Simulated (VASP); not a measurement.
# CoSi2 (R-3m) in VASP: a series of runs

Runs on CoSi2. Level: PBEsol. Tasks: single point.

Program: VASP 6.6.1. These are calculated values, not measurements. Logs are shortened: lines on timing, memory, paths and dates and some standing lists are left out, and cuts for length are marked.

## 1. The cell of the first run

Symmetry: R-3m, No. 166, trigonal system. Conventional cell: a = 3.757 Å, b = 3.757 Å, c = 9.202 Å, α = 90.00°, β = 90.00°, γ = 120.00°. Within 2.9 Å of Co (site symmetry -3m) lie 8 Si at 2.22 to 2.60 Å. Within 2.9 Å of Si (site symmetry 3m) lie 4 Co at 2.22 to 2.60 Å and 3 Si at 2.36 Å.

## 2. Single point, PBEsol (atoms displaced along a vibrational mode)

File INCAR:

```
SYSTEM = CoSi2
  ALGO = Normal
  EDIFF = 1E-6
  ENCUT = 520
  GGA = PS
  ISIF = 2
  ISMEAR = 0
  LASPH = .TRUE.
  LCHARG = .FALSE.
  LREAL = .FALSE.
  LWAVE = .FALSE.
  NBANDS = 16
  NELM = 100
  PREC = Accurate
  SIGMA = 0.15
```

File KPOINTS:

```
k-points
0
G
  16 16 16
  0 0 0
```

File POSCAR:

```
CoSi2
1.0
    0.0000000000      2.6562539604      2.6562539604
    2.6562539604      0.0000000000      2.6562539604
    2.6562539604      2.6562539604      0.0000000000
Co Si
1 2
Direct
    0.0000000000      0.0000000000      0.0000000000
    0.2826032607      0.2826032607      0.2826032607
    0.7173967393      0.7173967393      0.7173967393
```

Potentials or basis: VASP PAW PBE potentials, release 64 (Co, Si).

On the command line:

```console
$ cat potpaw_PBE.64/Co/POTCAR potpaw_PBE.64/Si/POTCAR > POTCAR
$ mpirun -np 1 vasp_std > vasp.out
```

OUTCAR:

```text
SYSTEM = CoSi2
   EDIFF = 1E-6
   ENCUT = 520
   GGA = PS
   ISIF = 2
   ISMEAR = 0
   LASPH = .TRUE.
   LREAL = .FALSE.
   NELM = 100
   PREC = Accurate

 ion  position               nearest neighbor table
   1  0.000  0.000  0.000-   3 2.22   3 2.22   3 2.22   2 2.22   2 2.22   2 2.22   3 2.60   2 2.60

   2  0.283  0.283  0.283-   1 2.22   1 2.22   1 2.22   3 2.36   3 2.36   3 2.36   1 2.60   3 3.04
                             3 3.04   3 3.04
   3  0.717  0.717  0.717-   1 2.22   1 2.22   1 2.22   2 2.36   2 2.36   2 2.36   1 2.60   2 3.04
                             2 3.04   2 3.04

  LATTYP: Found a face centered cubic cell.
 ALAT       =     5.3125079208

  Lattice vectors:

 A1 = (   0.0000000000,   2.6562539604,   2.6562539604)
 A2 = (   2.6562539604,   0.0000000000,   2.6562539604)
 A3 = (   2.6562539604,   2.6562539604,   0.0000000000)

Analysis of symmetry for initial positions (statically):
=====================================================================
 Subroutine PRICEL returns:
 Original cell was already a primitive cell.

 Routine SETGRP: Setting up the symmetry group for a
 face centered cubic supercell.

 Subroutine GETGRP returns: Found 12 space group operations
 (whereof 12 operations were pure point group operations)
 out of a pool of 48 trial point group operations.

The static configuration has the point symmetry D_3d.

Analysis of symmetry for dynamics (positions and initial velocities):
=====================================================================
 Subroutine PRICEL returns:
 Original cell was already a primitive cell.

 Routine SETGRP: Setting up the symmetry group for a
 face centered cubic supercell.

 Subroutine GETGRP returns: Found 12 space group operations
 (whereof 12 operations were pure point group operations)
 out of a pool of 48 trial point group operations.

The dynamic configuration has the point symmetry D_3d.

 Subroutine INISYM returns: Found 12 space group operations
 (whereof 12 operations are pure point group operations),
 and found     1 'primitive' translations

----------------------------------------------------------------------------------------

                                     Primitive cell

  volume of cell :      37.4834
[... 82 lines left out ...]
   PREC   = accura    normal or accurate (medium, high low for compatibility)
   ISTART =      0    job   : 0-new  1-cont  2-samecut
   ICHARG =      2    charge: 1-file 2-atom 10-const
   ISPIN  =      1    spin polarized calculation?
   LNONCOLLINEAR =      F non collinear calculations
   LSORBIT =      F    spin-orbit coupling
   LASPH  =      T    aspherical Exc in radial PAW
   ENCUT  =  520.0 eV  38.22 Ry    6.18 a.u.   6.98  6.98  6.98*2*pi/ulx,y,z
   NELM   =    100;   NELMIN=  2; NELMDL= -5     # of ELM steps
   EDIFF  = 0.1E-05   stopping-criterion for ELM
   LREAL  =      F    real-space projection
   EDIFFG = 0.1E-04   stopping-criterion for IOM
   NSW    =      0    number of steps for IOM
   IBRION =     -1    ionic relax: 0-MD 1-quasi-New 2-CG
   NFREE  =      0    steps in history (QN), initial steepest desc. (CG)
   ISIF   =      2    stress and relaxation
   ISYM   =      2    0-nonsym 1-usesym 2-fastsym
   POTIM  = 0.5000    time-step for ionic-motion
   TEBEG  =    0.0;   TEEND  =   0.0 temperature during run
   PSTRESS=    0.0 pullay stress
   NELECT =      17.0000    total number of electrons
   NUPDOWN=      -1.0000    fix difference up-down
   EMIN   =  10.00;   EMAX   =-10.00  energy-range for DOS
   EFERMI =   0.00;   METHOD = LEGACY
   ISMEAR =     0;   SIGMA  =   0.15  broadening in eV -4-tet -1-fermi 0-gaus
   EFERMI_NEDOS =   21; number of points for ismear=-14 and -15
   IALGO  =     38    algorithm
   IMIX   =      4    mixing-type and parameters
     AMIX     =   0.40;   BMIX     =  1.00
     AMIX_MAG =   1.60;   BMIX_MAG =  1.00
  volume/ion in A,a.u.               =      12.49        84.32
  Fermi-wavevector in a.u.,A,eV,Ry     =   1.257800  2.376897 21.525240  1.582061
  Thomas-Fermi vector in A             =   2.391441
   LORBIT       =      0    0 simple, 1 ext, 2 COOP (PROOUT), +10 PAW based schemes
   GGA     = PS    functional components
   LHFCALC =     F    Hartree Fock is set to
   AEXX    =    0.0000 exact exchange contribution
   IVDW    =     0    specifies the selected vdW correction
   LEPSILON=     F    determine dielectric tensor
   LRPA    =     F    only Hartree local field effects (RPA)
 non-spin polarized calculation
 Gauss-broadening in eV      SIGMA  =   0.15
  energy-cutoff  :      520.00
  volume of cell :       37.48
 maximum number of plane-waves:      1036
   NGX = 13   NGY = 13   NGZ = 13

 number of electron      17.0000005 magnetization

 Free energy of the ion-electron system (eV)
  ---------------------------------------------------
  ext. energy  EPLUGINS =         0.00000000
  ---------------------------------------------------
  free energy    TOTEN  =       -20.10608614 eV

  energy without entropy =      -20.09641278  energy(sigma->0) =      -20.10124946

 E-fermi :  10.5186     XC(G=0): -11.9275

 val. band max:       10.5176381601   @ k =   0.1875   0.1250   0.3125
 cond. band min:      10.5211942556   @ k =  -0.2500  -0.4375  -0.3125
 fundamental gap:      0.0035560955
 Fermi energy:        10.5185869629

 k-point     1 :       0.0000    0.0000    0.0000
  band No.  band energies     occupation
      1      -3.2414      2.00000
      2       5.5754      2.00000
      3       5.5754      2.00000
      4       6.8745      2.00000
      5       8.4396      2.00000
      6       8.4396      2.00000
[... 433 lines left out ...]
      3       5.5524      2.00000
      4       5.9194      2.00000
      5       8.3150      2.00000
      6       8.5352      2.00000
[... 8 lines left out ...]
     15      17.4721      0.00000
     16      18.3336      0.00000

 [... further k-points ...]
[... 5 lines left out ...]
  --------------------------------------------------------------------------------------
  -------------------------------------------------------------------------------------
  Total        2.7989081      2.7989081      2.7989081     -2.5950512     -2.5950512     -2.5950512
  in kB      119.6356024    119.6356024    119.6356024   -110.9220123   -110.9220123   -110.9220123
  external PRESSURE =     119.6356024 kB  Pullay stress =       0.0000000 kB

 VOLUME and BASIS-vectors are now :
 -----------------------------------------------------------------------------
  energy-cutoff  :      520.00
  volume of cell :       37.48
      direct lattice vectors                 reciprocal lattice vectors
     0.000000000  2.656253960  2.656253960    -0.188235013  0.188235013  0.188235013
     2.656253960  0.000000000  2.656253960     0.188235013 -0.188235013  0.188235013
     2.656253960  2.656253960  0.000000000     0.188235013  0.188235013 -0.188235013

 POSITION                                       TOTAL-FORCE (eV/Angst)
 -----------------------------------------------------------------------------------
      0.00000      0.00000      0.00000         0.000000      0.000000      0.000000
      1.50133      1.50133      1.50133        -1.510843     -1.510843     -1.510843
      3.81118      3.81118      3.81118         1.510843      1.510843      1.510843
 -----------------------------------------------------------------------------------
    total drift:                                0.000000     -0.000000     -0.000000

  FREE ENERGIE OF THE ION-ELECTRON SYSTEM (eV)
  ---------------------------------------------------
  free  energy   TOTEN  =       -20.1060861396 eV

  energy  without entropy=      -20.0964127786  energy(sigma->0) =      -20.10124946
```

OSZICAR:

```text
N       E                     dE             d eps       ncg     rms          rms(c)
DAV:   1     0.615770738708E+02    0.61577E+02   -0.68322E+03 13424   0.102E+03
DAV:   2    -0.185254142574E+02   -0.80102E+02   -0.71434E+02 14944   0.206E+02
DAV:   3    -0.217845152595E+02   -0.32591E+01   -0.31991E+01 17464   0.462E+01
DAV:   4    -0.218426185947E+02   -0.58103E-01   -0.58069E-01 15968   0.589E+00
DAV:   5    -0.218444141042E+02   -0.17955E-02   -0.17955E-02 17584   0.108E+00    0.162E+01
DAV:   6    -0.253656294322E+02   -0.35212E+01   -0.23045E+01 14240   0.106E+02    0.179E+01
DAV:   7    -0.201745851828E+02    0.51910E+01   -0.11152E+01 16600   0.850E+01    0.398E+00
DAV:   8    -0.201459243616E+02    0.28661E-01   -0.81941E-01 16568   0.601E+00    0.204E+00
DAV:   9    -0.201065802876E+02    0.39344E-01   -0.94513E-02 16728   0.600E+00    0.503E-01
DAV:  10    -0.201060876337E+02    0.49265E-03   -0.61373E-03 19280   0.102E+00    0.120E-01
DAV:  11    -0.201060809551E+02    0.66786E-05   -0.37289E-04 20112   0.258E-01    0.401E-02
DAV:  12    -0.201060861718E+02   -0.52167E-05   -0.13079E-05 16512   0.313E-02    0.100E-02
DAV:  13    -0.201060861396E+02    0.32273E-07   -0.29341E-06 17192   0.268E-02
   1 F= -.20106086E+02 E0= -.20101249E+02  d E =-.967336E-02
```

Wall time 5.3 min (1 thread of Intel Xeon 8259CL, shared host); peak memory 0.36 GiB.

What came out:

| Quantity | Value |
| --- | --- |
| Free energy | -20.1061 eV |
| Pressure | 12.0 GPa |
| Largest force | 2.617 eV/Å |
| Band gap on the k mesh | zero (an odd number of electrons rules out a gap without spin polarisation) |

Forces in eV/Å, atoms in the order of the input:
```
Co   0.000  0.000  0.000
Si  -1.511 -1.511 -1.511
Si   1.511  1.511  1.511
```

Caveat: the cell differs from its parent crystal (atoms displaced along a vibrational mode); the cell stands under pressure; the PAW data sets were made with another functional, which shifts forces and pressure a little; the run has no spin polarisation.

## 3. Single point, PBEsol (atoms displaced along a vibrational mode)

File INCAR:

```
SYSTEM = CoSi2
PREC = Accurate
ENCUT = 520
EDIFF = 1E-7
ISMEAR = 0
SIGMA = 0.15
LREAL = .False.
LASPH = .True.
NELM = 60
ALGO = Normal
ISIF = 2
LWAVE = .False.
LCHARG = .False.
GGA = PS
NBANDS = 16
```

File KPOINTS:

```
regular mesh
0
Gamma
  16 16 16
  0 0 0
```

File POSCAR:

```
CoSi2
1.0
    0.0000000000      2.6562539604      2.6562539604
    2.6562539604      0.0000000000      2.6562539604
    2.6562539604      2.6562539604      0.0000000000
Co Si
1 2
Direct
    0.0000000000      0.0000000000      0.0000000000
    0.2255475545      0.2255475545      0.2255475545
    0.7744524455      0.7744524455      0.7744524455
```

Potentials or basis: VASP PAW PBE potentials, release 64 (Co, Si).

On the command line:

```console
$ cat potpaw_PBE.64/Co/POTCAR potpaw_PBE.64/Si/POTCAR > POTCAR
$ mpirun -np 1 vasp_std > vasp.out
```

OUTCAR:

```text
SYSTEM = CoSi2
   PREC = Accurate
   ENCUT = 520
   EDIFF = 1E-7
   ISMEAR = 0
   LREAL = .False.
   LASPH = .True.
   NELM = 60
   ISIF = 2
   GGA = PS

 ion  position               nearest neighbor table
   1  0.000  0.000  0.000-   2 2.08   3 2.08   3 2.38   3 2.38   3 2.38   2 2.38   2 2.38   2 2.38

   2  0.226  0.226  0.226-   1 2.08   1 2.38   1 2.38   1 2.38   3 2.42   3 2.42   3 2.42   3 2.94
                             3 2.94   3 2.94
   3  0.774  0.774  0.774-   1 2.08   1 2.38   1 2.38   1 2.38   2 2.42   2 2.42   2 2.42   2 2.94
                             2 2.94   2 2.94

  LATTYP: Found a face centered cubic cell.
 ALAT       =     5.3125079208

  Lattice vectors:

 A1 = (   0.0000000000,   2.6562539604,   2.6562539604)
 A2 = (   2.6562539604,   0.0000000000,   2.6562539604)
 A3 = (   2.6562539604,   2.6562539604,   0.0000000000)

Analysis of symmetry for initial positions (statically):
=====================================================================
 Subroutine PRICEL returns:
 Original cell was already a primitive cell.

 Routine SETGRP: Setting up the symmetry group for a
 face centered cubic supercell.

 Subroutine GETGRP returns: Found 12 space group operations
 (whereof 12 operations were pure point group operations)
 out of a pool of 48 trial point group operations.

The static configuration has the point symmetry D_3d.

Analysis of symmetry for dynamics (positions and initial velocities):
=====================================================================
 Subroutine PRICEL returns:
 Original cell was already a primitive cell.

 Routine SETGRP: Setting up the symmetry group for a
 face centered cubic supercell.

 Subroutine GETGRP returns: Found 12 space group operations
 (whereof 12 operations were pure point group operations)
 out of a pool of 48 trial point group operations.

The dynamic configuration has the point symmetry D_3d.

 Subroutine INISYM returns: Found 12 space group operations
[... 112 lines left out ...]
   EMIN   =  10.00;   EMAX   =-10.00  energy-range for DOS
   EFERMI =   0.00;   METHOD = LEGACY
   ISMEAR =     0;   SIGMA  =   0.15  broadening in eV -4-tet -1-fermi 0-gaus
   EFERMI_NEDOS =   21; number of points for ismear=-14 and -15
   IALGO  =     38    algorithm
   IMIX   =      4    mixing-type and parameters
     AMIX     =   0.40;   BMIX     =  1.00
     AMIX_MAG =   1.60;   BMIX_MAG =  1.00
  volume/ion in A,a.u.               =      12.49        84.32
  Fermi-wavevector in a.u.,A,eV,Ry     =   1.257800  2.376897 21.525240  1.582061
  Thomas-Fermi vector in A             =   2.391441
   LORBIT       =      0    0 simple, 1 ext, 2 COOP (PROOUT), +10 PAW based schemes
   GGA     = PS    functional components
   LHFCALC =     F    Hartree Fock is set to
   AEXX    =    0.0000 exact exchange contribution
   IVDW    =     0    specifies the selected vdW correction
   LEPSILON=     F    determine dielectric tensor
   LRPA    =     F    only Hartree local field effects (RPA)
 non-spin polarized calculation
 Gauss-broadening in eV      SIGMA  =   0.15
  energy-cutoff  :      520.00
  volume of cell :       37.48
 maximum number of plane-waves:      1036
   NGX = 13   NGY = 13   NGZ = 13

 number of electron      17.0000005 magnetization

 Free energy of the ion-electron system (eV)
  ---------------------------------------------------
  ext. energy  EPLUGINS =         0.00000000
  ---------------------------------------------------
  free energy    TOTEN  =       -20.26383285 eV

  energy without entropy =      -20.25379513  energy(sigma->0) =      -20.25881399

 E-fermi :  10.3925     XC(G=0): -11.9356

 val. band max:       10.3824821472   @ k =   0.2500   0.1250  -0.1875
 cond. band min:      10.3985870390   @ k =  -0.2500   0.5000  -0.3125
 fundamental gap:      0.0161048918
 Fermi energy:        10.3924676268

 k-point     1 :       0.0000    0.0000    0.0000
  band No.  band energies     occupation
      1      -3.1352      2.00000
      2       5.9772      2.00000
      3       5.9925      2.00000
      4       5.9925      2.00000
      5       8.4021      2.00000
      6       8.4021      2.00000
[... 433 lines left out ...]
      3       6.2155      2.00000
      4       6.2273      2.00000
      5       8.0443      2.00000
      6       8.2785      2.00000
[... 8 lines left out ...]
     15      17.0329      0.00000
     16      17.9050      0.00000

 [... further k-points ...]
[... 5 lines left out ...]
  --------------------------------------------------------------------------------------
  -------------------------------------------------------------------------------------
  Total        2.2965913      2.2965913      2.2965913      3.2495552      3.2495552      3.2495552
  in kB       98.1647401     98.1647401     98.1647401    138.8979125    138.8979125    138.8979125
  external PRESSURE =      98.1647401 kB  Pullay stress =       0.0000000 kB

 VOLUME and BASIS-vectors are now :
 -----------------------------------------------------------------------------
  energy-cutoff  :      520.00
  volume of cell :       37.48
      direct lattice vectors                 reciprocal lattice vectors
     0.000000000  2.656253960  2.656253960    -0.188235013  0.188235013  0.188235013
     2.656253960  0.000000000  2.656253960     0.188235013 -0.188235013  0.188235013
     2.656253960  2.656253960  0.000000000     0.188235013  0.188235013 -0.188235013

 POSITION                                       TOTAL-FORCE (eV/Angst)
 -----------------------------------------------------------------------------------
      0.00000      0.00000      0.00000        -0.000000      0.000000     -0.000000
      1.19822      1.19822      1.19822         2.070386      2.070386      2.070386
      4.11428      4.11428      4.11428        -2.070386     -2.070386     -2.070386
 -----------------------------------------------------------------------------------
    total drift:                               -0.000000     -0.000000      0.000000

  FREE ENERGIE OF THE ION-ELECTRON SYSTEM (eV)
  ---------------------------------------------------
  free  energy   TOTEN  =       -20.2638328548 eV

  energy  without entropy=      -20.2537951326  energy(sigma->0) =      -20.25881399
```

OSZICAR:

```text
N       E                     dE             d eps       ncg     rms          rms(c)
DAV:   1     0.613186800503E+02    0.61319E+02   -0.68284E+03 13400   0.102E+03
DAV:   2    -0.186320986876E+02   -0.79951E+02   -0.71335E+02 14944   0.206E+02
DAV:   3    -0.218486839876E+02   -0.32166E+01   -0.31613E+01 17504   0.458E+01
DAV:   4    -0.219047755893E+02   -0.56092E-01   -0.56059E-01 15968   0.580E+00
DAV:   5    -0.219064797680E+02   -0.17042E-02   -0.17041E-02 17768   0.105E+00    0.158E+01
DAV:   6    -0.250556219431E+02   -0.31491E+01   -0.23042E+01 14040   0.103E+02    0.168E+01
DAV:   7    -0.203306682922E+02    0.47250E+01   -0.10747E+01 16816   0.819E+01    0.388E+00
DAV:   8    -0.202975550812E+02    0.33113E-01   -0.73129E-01 15984   0.530E+00    0.187E+00
DAV:   9    -0.202643702998E+02    0.33185E-01   -0.82227E-02 17104   0.556E+00    0.480E-01
DAV:  10    -0.202638235818E+02    0.54672E-03   -0.54345E-03 19064   0.872E-01    0.102E-01
DAV:  11    -0.202638292509E+02   -0.56690E-05   -0.35833E-04 19464   0.274E-01    0.493E-02
DAV:  12    -0.202638321088E+02   -0.28579E-05   -0.23568E-05 19352   0.672E-02    0.981E-03
DAV:  13    -0.202638328878E+02   -0.77902E-06   -0.28936E-06 18600   0.229E-02    0.444E-03
DAV:  14    -0.202638328548E+02    0.32974E-07   -0.29747E-07 16032   0.711E-03
   1 F= -.20263833E+02 E0= -.20258814E+02  d E =-.100377E-01
```

stdout:

```text
POSCAR found type information on POSCAR CoSi
 POSCAR found :  2 types and       3 ions
 scaLAPACK will be used
 -----------------------------------------------------------------------------
|                                                                             |
|                                                                             |
|     You enforced a specific xc type in the INCAR file but a different       |
|     I HOPE YOU KNOW WHAT YOU ARE DOING!                                     |
|                                                                             |
 -----------------------------------------------------------------------------

 LDA part: xc-table for (Slater+PW92), standard interpolation
 POSCAR, INCAR and KPOINTS ok, starting setup
 FFT: planning ... GRIDC
 FFT: planning ... GRID_SOFT
 FFT: planning ... GRID
 WAVECAR not read
 entering main loop
```

Run time: 5.7 min. Hardware: 1 thread of Intel Xeon 8259CL, shared host; peak memory 0.36 GiB.

Results:

```
Free energy            : -20.2638 eV
Pressure               : 9.8 GPa
Largest force          : 3.586 eV/Å
Band gap on the k mesh : zero (an odd number of electrons rules out a gap without spin polarisation)
```

Forces in eV/Å, atoms in the order of the input:
```
Co   0.000  0.000  0.000
Si   2.070  2.070  2.070
Si  -2.070 -2.070 -2.070
```

Levels at points of the mesh, in eV from the Fermi level:
```
           k point  band 5  band 6  band 7  band 8  band 9  band 10  band 11  band 12  band 13  band 14
(0.00, 0.00, 0.00)   -1.99   -1.99    0.83    2.03    3.16     3.16     3.28     3.28     3.76     5.65
(0.50, 0.00, 0.00)   -2.31   -1.71   -1.52   -1.19    0.92     2.18     2.65     4.12     4.34     9.58
(0.50, 0.50, 0.50)   -3.12   -2.11   -2.11   -1.49   -1.49     3.43     3.64     3.64     4.72     9.76
(0.50, 0.50, 0.00)   -3.49   -2.98   -2.09   -1.68   -1.42     1.48     2.70     8.74     9.63    10.67
```

Caveat: the cell differs from its parent crystal (atoms displaced along a vibrational mode); the cell stands under pressure; the PAW data sets were made with another functional, which shifts forces and pressure a little; the run has no spin polarisation.
